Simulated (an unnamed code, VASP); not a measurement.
**FeAu in VASP and in the unnamed code**

```
CELL_PARAMETERS angstrom
1.41175 0.81507 4.46945
-1.41175 0.81507 4.46945
0.00000 -1.63015 4.46945
ATOMIC_POSITIONS crystal
Au 0.00000 0.00000 0.00000
Fe 0.50000 0.50000 0.50000
```

Alike in both runs: task relaxation of cell and atoms; functional RPBE; k mesh 11 × 11 × 11; occupations fermi-dirac, width 0.05 eV; collinear spin.

|  | VASP | unnamed code |
| --- | --- | --- |
| version | VASP 6.6.1 | unnamed code |
| potentials or method | VASP PAW PBE potentials, release 64 (Au, Fe) | unnamed-code PAW |
| plane-wave cutoff (eV) | 600 | 420 |
| valence electrons in the cell | 19 | 35 |

```tsv
	VASP	unnamed code	unnamed code less VASP
gap on the k mesh at the Fermi level, each at its own relaxed structure (eV)	none	none	-
net moment per atom (μB)	1.48	1.48	+0.007
size of the moment on the site where the two differ most (μB)	2.96	3.01	+0.049
relaxed volume (Å³/atom)	15.78	15.81	+0.025
relaxed length of the cell vector where the two differ most in proportion (Å)	4.833	4.838	+0.0050
```

VASP's potentials were made for PBE, not for RPBE. Site moments also hang on the region over which each program counts them. A gap of «none» marks a metal or a gap that the smearing closes. VASP's potentials hold 19 valence electrons a cell and the unnamed code's 35, so a difference there can come from the potentials and not from the codes.

Spin-orbit coupling is off throughout. Noted on the unnamed code's run: the plane-wave basis is chosen anew once the cell has moved, so the energies of steps on either side of that aren't comparable.

Cost of the runs:

- unnamed code: 39 s of wall time on 2 threads of an Arm Neoverse V2, started by `dft run input.yaml --threads 2 --pin off --max-ram 5632MiB --backend cpu --events-out ev --progress --plain --runs-dir out`.

Each time is that of a single run on a shared host, so it is rough. The unnamed code's time covers its whole relaxation, of 6 steps. The unnamed code was a development build. These times show the scale of the cost.
